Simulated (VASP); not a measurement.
# Ni (Fm-3m) in VASP: single point with LDA

Aim: the single point of Ni with LDA.

Everything below comes from runs of VASP 6.6.1. Logs are shortened: lines on timing, memory, paths and dates and some standing lists are left out, and cuts for length are marked.

### 1 The cell of the first run

Symmetry: Fm-3m, No. 225, cubic system. Conventional cell: a = 3.524 Å, b = 3.524 Å, c = 3.524 Å, α = 90.00°, β = 90.00°, γ = 90.00°. Ni (site symmetry m-3m) has 12 Ni at 2.49 Å within 3.3 Å.

### 2 Single point, LDA, collinear spin, ferromagnetic start

INCAR

```
PREC = Accurate
ENCUT = 520
EDIFF = 1E-6
ISMEAR = -1
SIGMA = 0.1
LREAL = F
LASPH = T
NELM = 150
ALGO = Normal
ISIF = 2
LWAVE = F
LCHARG = T
ISPIN = 2
MAGMOM = 1.5 1.5 1.5
LORBIT = 11
LMAXMIX = 4
LELF = T
LVHAR = T
NBANDS = 26
```

KPOINTS

```
Automatic mesh
0
Gamma
  14 14 5
```

POSCAR

```
Ni
1.0
    0.0000000000      1.7619350000      1.7619350000
   -1.7619350000      1.7619350000      0.0000000000
   -3.5238700000     -3.5238700000      3.5238700000
Ni
3
Direct
    0.0000000000      0.0000000000      0.0000000000
    0.3333333333      0.3333333333      0.3333333333
    0.6666666667      0.6666666667      0.6666666667
```

Potentials or basis: VASP PAW LDA potentials, release 64 (Ni).

The run is started by

```bash
> cat potpaw_LDA.64/Ni/POTCAR > POTCAR
> mpirun -np 1 vasp_std > vasp.out
```

OUTCAR:

```text
PREC = Accurate
   ENCUT = 520
   EDIFF = 1E-6
   ISMEAR = -1
   LREAL = F
   LASPH = T
   NELM = 150
   ISIF = 2
   ISPIN = 2
   LORBIT = 11

 ion  position               nearest neighbor table
   1  0.000  0.000  0.000-   2 2.49   3 2.49   3 2.49   3 2.49   2 2.49   2 2.49
   2  0.333  0.333  0.333-   1 2.49   1 2.49   1 2.49   3 2.49   3 2.49   3 2.49
   3  0.667  0.667  0.667-   1 2.49   1 2.49   1 2.49   2 2.49   2 2.49   2 2.49

  LATTYP: Found a hexagonal cell.
 ALAT       =     2.4917523730
 C/A-ratio  =     2.4494897428

  Lattice vectors:

 A1 = (   1.7619350000,  -1.7619350000,   0.0000000000)
 A2 = (   0.0000000000,   1.7619350000,   1.7619350000)
 A3 = (  -3.5238700000,  -3.5238700000,   3.5238700000)

Analysis of symmetry for initial positions (statically):
=====================================================================
 Subroutine PRICEL returns following result:

  LATTYP: Found a face centered cubic cell.
 ALAT       =     3.5238699998

  Lattice vectors:

 A1 = (   0.0000000002,  -1.7619350000,   1.7619349998)
 A2 = (  -1.7619349998,   0.0000000000,   1.7619349998)
 A3 = (  -1.7619350004,  -1.7619350000,   0.0000000004)

   3 primitive cells build up your supercell.

 Routine SETGRP: Setting up the symmetry group for a
 hexagonal supercell.

 Subroutine GETGRP returns: Found 12 space group operations
 (whereof 12 operations were pure point group operations)
 out of a pool of 24 trial point group operations.

The static configuration has the point symmetry D_3d.

Analysis of symmetry for dynamics (positions and initial velocities):
=====================================================================
 Subroutine PRICEL returns following result:

  LATTYP: Found a face centered cubic cell.
 ALAT       =     3.5238699998

  Lattice vectors:

 A1 = (   0.0000000002,  -1.7619350000,   1.7619349998)
 A2 = (  -1.7619349998,   0.0000000000,   1.7619349998)
 A3 = (  -1.7619350004,  -1.7619350000,   0.0000000004)

   3 primitive cells build up your supercell.

 Routine SETGRP: Setting up the symmetry group for a
 hexagonal supercell.

 Subroutine GETGRP returns: Found 12 space group operations
 (whereof 12 operations were pure point group operations)
 out of a pool of 24 trial point group operations.

The dynamic configuration has the point symmetry D_3d.

Analysis of structural, dynamic, and magnetic symmetry:
=====================================================================
 Subroutine PRICEL returns following result:

  LATTYP: Found a face centered cubic cell.
 ALAT       =     3.5238699998

  Lattice vectors:

 A1 = (   0.0000000002,  -1.7619350000,   1.7619349998)
 A2 = (  -1.7619349998,   0.0000000000,   1.7619349998)
 A3 = (  -1.7619350004,  -1.7619350000,   0.0000000004)

   3 primitive cells build up your supercell.

 Routine SETGRP: Setting up the symmetry group for a
 hexagonal supercell.

 Subroutine GETGRP returns: Found 12 space group operations
 (whereof 12 operations were pure point group operations)
 out of a pool of 24 trial point group operations.

The overall configuration has the point symmetry D_3d.

 Subroutine INISYM returns: Found 12 space group operations
 (whereof 12 operations are pure point group operations),
 and found     3 'primitive' translations

----------------------------------------------------------------------------------------

                                     Primitive cell

  volume of cell :      10.9396

  direct lattice vectors                    reciprocal lattice vectors
     0.000000000 -1.761935000  1.761935000     0.283778914 -0.283778914  0.283778914
    -1.761935000  0.000000000  1.761935000    -0.283778913  0.283778914  0.283778914
    -1.761935000 -1.761935000  0.000000000    -0.283778914 -0.283778914 -0.283778914

  length of vectors
     2.491752373  2.491752373  2.491752373     0.491519496  0.491519496  0.491519496

  position of ions in fractional coordinates (direct lattice)
     0.000000000  0.000000000  0.000000000

  ion indices of the primitive-cell ions
   primitive index   ion index
                 1           1

----------------------------------------------------------------------------------------

 KPOINTS: Automatic mesh

Automatic generation of k-mesh.
 Grid dimensions read from file:
 generate k-points for:   14   14    5

 Generating k-lattice:

  Cartesian coordinates                     Fractional coordinates (reciprocal lattice)
     0.013513282  0.013513282  0.027026563     0.071428571  0.000000000  0.000000000
    -0.027026563  0.013513282 -0.013513282     0.000000000  0.071428571  0.000000000
    -0.018918594 -0.018918594  0.018918594     0.000000000  0.000000000  0.200000000

  Length of vectors
     0.033100645  0.033100645  0.032767966

  Shift w.r.t. Gamma in fractional coordinates (k-lattice)
     0.000000000  0.000000000  0.000000000

 Subroutine IBZKPT returns following result:
 ===========================================

 Found    104 irreducible k-points:

 Following reciprocal coordinates:
            Coordinates               Weight
  0.000000  0.000000  0.000000      1.000000
  0.071429  0.000000  0.000000      6.000000
  0.142857  0.000000  0.000000      6.000000
  0.214286  0.000000  0.000000      6.000000
  0.285714  0.000000  0.000000      6.000000
  0.357143  0.000000  0.000000      6.000000
[... 16 lines left out ...]
 -0.428571  0.285714  0.000000      6.000000
 -0.357143  0.285714  0.000000      6.000000
 [... further k-points ...]
   k-points           NKPTS =    104   k-points in BZ     NKDIM =    104   number of bands    NBANDS=     26
   number of dos      NEDOS =    301   number of ions     NIONS =      3
   total plane-waves  NPLWV =  19200
   dimension x,y,z NGX =    20 NGY =   20 NGZ =   48
   dimension x,y,z NGXF=    40 NGYF=   40 NGZF=   96
   ions per type =               3
   NGX,Y,Z   is equivalent  to a cutoff of  13.34, 13.34, 13.07 a.u.
   NGXF,Y,Z  is equivalent  to a cutoff of  26.69, 26.69, 26.15 a.u.
 SYSTEM =  unknown system
   PREC   = accura    normal or accurate (medium, high low for compatibility)
   ISTART =      0    job   : 0-new  1-cont  2-samecut
   ICHARG =      2    charge: 1-file 2-atom 10-const
   ISPIN  =      2    spin polarized calculation?
   LNONCOLLINEAR =      F non collinear calculations
   LSORBIT =      F    spin-orbit coupling
   LASPH  =      T    aspherical Exc in radial PAW
   ENCUT  =  520.0 eV  38.22 Ry    6.18 a.u.   4.63  4.63 11.35*2*pi/ulx,y,z
   NELM   =    150;   NELMIN=  2; NELMDL= -5     # of ELM steps
   EDIFF  = 0.1E-05   stopping-criterion for ELM
   LREAL  =      F    real-space projection
[... 7 lines left out ...]
   TEBEG  =    0.0;   TEEND  =   0.0 temperature during run
   PSTRESS=    0.0 pullay stress
   NELECT =      30.0000    total number of electrons
   NUPDOWN=      -1.0000    fix difference up-down
   EMIN   =  10.00;   EMAX   =-10.00  energy-range for DOS
   EFERMI =   0.00;   METHOD = LEGACY
   ISMEAR =    -1;   SIGMA  =   0.10  broadening in eV -4-tet -1-fermi 0-gaus
   EFERMI_NEDOS =   21; number of points for ismear=-14 and -15
   IALGO  =     38    algorithm
   IMIX   =      4    mixing-type and parameters
     AMIX     =   0.40;   BMIX     =  1.00
     AMIX_MAG =   1.60;   BMIX_MAG =  1.00
  volume/ion in A,a.u.               =      10.94        73.82
  Fermi-wavevector in a.u.,A,eV,Ry     =   1.588821  3.002436 34.345893  2.524352
  Thomas-Fermi vector in A             =   2.687765
   LORBIT       =     11    0 simple, 1 ext, 2 COOP (PROOUT), +10 PAW based schemes
   GGA     = CA    functional components
   LHFCALC =     F    Hartree Fock is set to
   AEXX    =    0.0000 exact exchange contribution
   IVDW    =     0    specifies the selected vdW correction
   LEPSILON=     F    determine dielectric tensor
   LRPA    =     F    only Hartree local field effects (RPA)
 spin polarized calculation
  energy-cutoff  :      520.00
  volume of cell :       32.82
 maximum number of plane-waves:       898
   NGX =  9   NGY =  9   NGZ = 23

 number of electron      30.0000011 magnetization       1.6840038

 Free energy of the ion-electron system (eV)
  ---------------------------------------------------
  ext. energy  EPLUGINS =         0.00000000
  ---------------------------------------------------
  free energy    TOTEN  =       -19.66070479 eV

  energy without entropy =      -19.48327012  energy(sigma->0) =      -19.57198745

 E-fermi :   8.9292     XC(G=0): -13.5796

 val. band max:        8.9290720004   @ k =  -0.4286   0.1429   0.2000
 cond. band min:       8.9312389415   @ k =   0.4286   0.0714   0.2000
 fundamental gap:      0.0021669411
 Fermi energy:         8.9292005417

 spin component 1

 k-point     1 :       0.0000    0.0000    0.0000
  band No.  band energies     occupation
      1       0.0045      1.00000
      2       3.4354      1.00000
      3       3.4354      1.00000
      4       6.6328      1.00000
      5       6.6328      1.00000
      6       6.6438      1.00000
[... 18 lines left out ...]
     25      33.7559      0.00000
     26      33.7559      0.00000
[... 644 lines left out ...]
      4       5.4523      1.00000
      5       5.6961      1.00000
      6       5.6961      1.00000
[... 18 lines left out ...]
     25      26.6481      0.00000
     26      27.8676      0.00000

 [... further k-points ...]

 spin component 2

 k-point     1 :       0.0000    0.0000    0.0000
  band No.  band energies     occupation
      1       0.0412      1.00000
      2       3.5770      1.00000
      3       3.5770      1.00000
      4       7.0061      1.00000
      5       7.0061      1.00000
      6       7.2130      1.00000
[... 18 lines left out ...]
     25      33.8793      0.00000
     26      33.8793      0.00000
[... 644 lines left out ...]
      4       5.8513      1.00000
      5       6.0635      1.00000
      6       6.0635      1.00000
[... 18 lines left out ...]
     25      26.7470      0.00000
     26      27.9786      0.00000

 [... further k-points ...]

------------------------ aborting loop because EDIFF is reached ----------------------------------------

  FORCE on cell =-STRESS in cart. coord.  units (eV):
  Direction    XX          YY          ZZ          XY          YZ          ZX
  --------------------------------------------------------------------------------------
  -------------------------------------------------------------------------------------
  Total       -3.5794012     -3.5794012     -3.5794012      0.0110396     -0.0110396     -0.0110396
  in kB     -174.7431127   -174.7431127   -174.7431127      0.5389423     -0.5389423     -0.5389423
  external PRESSURE =    -174.7431127 kB  Pullay stress =       0.0000000 kB

 VOLUME and BASIS-vectors are now :
 -----------------------------------------------------------------------------
  energy-cutoff  :      520.00
  volume of cell :       32.82
      direct lattice vectors                 reciprocal lattice vectors
     0.000000000  1.761935000  1.761935000     0.189185942  0.189185942  0.378371885
    -1.761935000  1.761935000  0.000000000    -0.378371885  0.189185942 -0.189185942
    -3.523870000 -3.523870000  3.523870000    -0.094592971 -0.094592971  0.094592971

 POSITION                                       TOTAL-FORCE (eV/Angst)
 -----------------------------------------------------------------------------------
      0.00000      0.00000      0.00000        -0.000000      0.000000      0.000000
     -1.76193      0.00000      1.76193         0.000000     -0.000000     -0.000000
     -3.52387      0.00000      3.52387        -0.000000      0.000000      0.000000
 -----------------------------------------------------------------------------------
    total drift:                                0.000000      0.000000      0.000000

  FREE ENERGIE OF THE ION-ELECTRON SYSTEM (eV)
  ---------------------------------------------------
  free  energy   TOTEN  =       -19.6607047870 eV

  energy  without entropy=      -19.4832701152  energy(sigma->0) =      -19.57198745

 total charge

# of ion       s       p       d       tot
------------------------------------------
    1        0.496   0.490   8.324   9.311
    2        0.496   0.490   8.324   9.311
    3        0.496   0.490   8.324   9.311
--------------------------------------------------
tot          1.489   1.471  24.973  27.933

 magnetization (x)

# of ion       s       p       d       tot
------------------------------------------
    1       -0.005  -0.017   0.589   0.567
    2       -0.005  -0.017   0.589   0.567
    3       -0.005  -0.017   0.589   0.567
--------------------------------------------------
tot         -0.016  -0.052   1.768   1.700
```

It took 3 min on 1 thread of Intel Xeon 8481C, shared host; peak memory 0.23 GiB.

What came out:

| Item | Value |
| --- | --- |
| Free energy | -19.6607 eV |
| Pressure | -17.5 GPa |
| Net moment | 1.68 μB per cell |
| Site moments | Ni +0.57 μB |
| Valence electrons inside the program's atomic spheres | Ni 9.31 |

Levels at points of the mesh, in eV from the Fermi level:
Spin up:
```tsv
k point	band 12	band 13	band 14	band 15	band 16	band 17	band 18	band 19	band 20	band 21
(0.00, 0.00, 0.00)	-2.15	-1.15	-1.15	-0.81	-0.81	-0.81	-0.81	10.52	10.52	23.10
(0.50, 0.00, 0.00)	-0.44	-0.44	-0.31	-0.31	1.75	1.75	2.47	6.86	6.86	9.26
```
Spin down:
| k point | band 11 | band 12 | band 13 | band 14 | band 15 | band 16 | band 17 | band 18 |
| --- | --- | --- | --- | --- | --- | --- | --- | --- |
| (0.00, 0.00, 0.00) | -1.62 | -1.62 | -0.62 | -0.62 | -0.22 | -0.22 | -0.22 | -0.22 |
| (0.50, 0.00, 0.00) | 0.12 | 0.17 | 0.17 | 0.34 | 0.34 | 2.08 | 2.08 | 2.51 |

Caveat: the cell stands under tension.
